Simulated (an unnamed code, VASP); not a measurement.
**Two plane-wave programs on Mg2TiCrC6N6**

```
CELL_PARAMETERS angstrom
0.00000 5.29878 5.29878
5.29878 0.00000 5.29878
5.29878 5.29878 0.00000
ATOMIC_POSITIONS crystal
Mg 0.25000 0.25000 0.25000
Mg 0.75000 0.75000 0.75000
Ti 0.00000 0.00000 0.00000
Cr 0.50000 0.50000 0.50000
C 0.79556 0.20444 0.20444
C 0.20444 0.79556 0.20444
C 0.20444 0.20444 0.79556
C 0.20444 0.79556 0.79556
C 0.79556 0.20444 0.79556
C 0.79556 0.79556 0.20444
N 0.68441 0.31559 0.31559
N 0.31559 0.68441 0.31559
N 0.31559 0.31559 0.68441
N 0.31559 0.68441 0.68441
N 0.68441 0.31559 0.68441
N 0.68441 0.68441 0.31559
```

Alike in both runs: functional PBE; k mesh 4 × 4 × 4; occupations gaussian, width 0.1 eV; collinear spin.

The unnamed code relaxed the structure, and its values are those at the end. VASP's run is a single point on that final structure, the one shown.

|  | VASP | unnamed code |
| --- | --- | --- |
| version | VASP 6.6.1 | unnamed code |
| potentials or method | VASP PAW PBE potentials, release 64 (Mg, Ti_sv, Cr_pv, C, N) | scalar-relativistic, plane waves, PAW |
| plane-wave cutoff (eV) | 520 | 420 |
| valence electrons in the cell | 82 | 100 |

```tsv
	VASP	unnamed code	unnamed code less VASP
gap on the k mesh at the Fermi level (eV)	none	none	-
pressure (GPa)	0.8	0.4	-0.37
rms of the force components (eV/Å)	0.167	0.004	-0.1636
net moment per atom (μB)	0.13	0.12	0.000
size of the moment on the site where the two differ most (μB)	2.06	1.71	-0.343
```

Site moments also hang on the region over which each program counts them. A gap of «none» marks a metal or a gap that the smearing closes. One of these differences is far larger than is usual between the two programs; its cause wasn't traced. The functional is the same, so the differences come from potentials, cutoffs and numerics. VASP's potentials hold 82 valence electrons a cell and the unnamed code's 100, so a difference there can come from the potentials and not from the codes. The unnamed code's warnings: seeded moment not kept.

Noted on VASP's run: the standard files for N, O and F lose accuracy on very short bonds.

Cost of the runs:

|  | unnamed code | VASP |
| --- | --- | --- |
| wall time | 101 s | not given |
| run on | 1 thread | 1 core |
| processor | Intel Xeon Platinum 8559C (Emerald Rapids) | Intel Xeon 6975P-C (Granite Rapids) |
| launch command | `dft run input.yaml --threads 1 --pin off --max-ram 2560MiB --backend cpu --events-out ev --progress --plain --runs-dir out` | `mpirun -np 1 vasp_std > vasp.out` |

Each run was timed once on a host shared with other jobs, which can slow it. The unnamed code's time covers its whole relaxation, of 6 steps. The unnamed code was a development build.
